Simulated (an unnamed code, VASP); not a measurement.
# TePdSe in VASP and in the unnamed code

File POSCAR:

```
TePdSe
1.0
    3.8429870196      0.0000000000      0.0000000000
   -1.9214935098      3.3281243854      0.0000000000
    0.0000000000      0.0000000000     30.3684122128
Pd Se Te
1 1 1
Direct
    0.0000000000      0.0000000000      0.2978295464
    0.3333333333      0.6666666667      0.3402734781
    0.6666666667      0.3333333333      0.2509786902
```

Contents of INCAR.step1:

```
ALGO     = Normal         # electronic algorithm
DIPOL    = 0.5 0.5 0.296
EDIFF    = 1E-5           # SCF threshold, eV
ENCUT    = 440            # plane-wave cutoff, eV
GGA      = PE             # functional
GGA_COMPAT= F            
IDIPOL   = 3            
ISMEAR   = 0              # smearing method
LASPH    = T              # aspherical terms in the spheres
LCHARG   = F              # write CHGCAR
LDIPOL   = T            
LREAL    = F              # projectors in reciprocal space
LWAVE    = T              # write WAVECAR
NBANDS   = 18             # bands
NELM     = 120            # most SCF steps
NELMDL   = -8           
PREC     = Accurate       # precision mode
SIGMA    = 0.01           # smearing width, eV
```

Contents of INCAR.step2:

```
ALGO     = Normal         # electronic algorithm
DIPOL    = 0.5 0.5 0.296
EDIFF    = 1E-6           # SCF threshold, eV
ENCUT    = 440            # plane-wave cutoff, eV
GGA_COMPAT= F            
IDIPOL   = 3            
ISIF     = 2              # what is computed and relaxed
ISMEAR   = 0              # smearing method
ISTART   = 1            
LASPH    = T              # aspherical terms in the spheres
LCHARG   = F              # write CHGCAR
LDIPOL   = T            
LMIXTAU  = T            
LREAL    = F              # projectors in reciprocal space
LWAVE    = F              # write WAVECAR
METAGGA  = R2SCAN         # meta-GGA
NBANDS   = 18             # bands
NELM     = 120            # most SCF steps
PREC     = Accurate       # precision mode
SIGMA    = 0.01           # smearing width, eV
```

The input KPOINTS:

```
k-points
0
Gamma
  6 6 1
```

Input for the unnamed code:

```yaml
crystal:
  lattice:
    - [3.8429870196, 0.0, 0.0]
    - [-1.9214935098, 3.3281243854, 0.0]
    - [0.0, 0.0, 30.3684122128]
  atoms:
    - { symbol: Pd, position: [0.0, 0.0, 0.2978295464] }
    - { symbol: Se, position: [0.3333333333, 0.6666666667, 0.3402734781] }
    - { symbol: Te, position: [0.6666666667, 0.3333333333, 0.2509786902] }
  periodic: [true, true, false]
kpoints:
  mp_grid: { grid: [6, 6, 1] }
hamiltonian:
  xc: r2scan
scf:
  occupations: { method: fixed }
  n_extra_bands: 4
output:
  forces: true
  stress: true
  eigenvalues: true
```

Alike in both runs: task single point; functional r2SCAN; k mesh 6 × 6 × 1; no spin polarisation.

```csv
,VASP,unnamed code
version,VASP 6.6.1,unnamed code
potentials or method,"VASP PAW PBE potentials, release 64 (Pd, Se, Te)",plane waves
plane-wave cutoff (eV),440,500
occupations,"gaussian, width 0.01 eV",fixed
valence electrons in the cell,22,50
```

|  | VASP | unnamed code | unnamed code less VASP |
| --- | --- | --- | --- |
| gap on the k mesh at the Fermi level (eV) | 0.56 | 0.55 | -0.007 |
| rms of the force components (eV/Å) | 0.008 | 0.007 | -0.0006 |

VASP's potentials were made for PBE, not for r2SCAN. Atom by atom the forces differ by 0.002 eV/Å (rms over components). VASP's potentials hold 22 valence electrons a cell and the unnamed code's 50, so a difference there can come from the potentials and not from the codes.

Spin-orbit coupling is off throughout.

Time and hardware:

- unnamed code: 13 s of wall time on 4 threads of an Arm Neoverse N1, started by `dft run input.yaml --threads 4 --pin off --max-ram 4608MiB --backend cpu --events-out ev --progress --plain --runs-dir out`.

Each run was timed once on a shared host, so it is rough. A run may also have computed things that aren't shown. The unnamed code was a development build. These times show the scale of the cost.
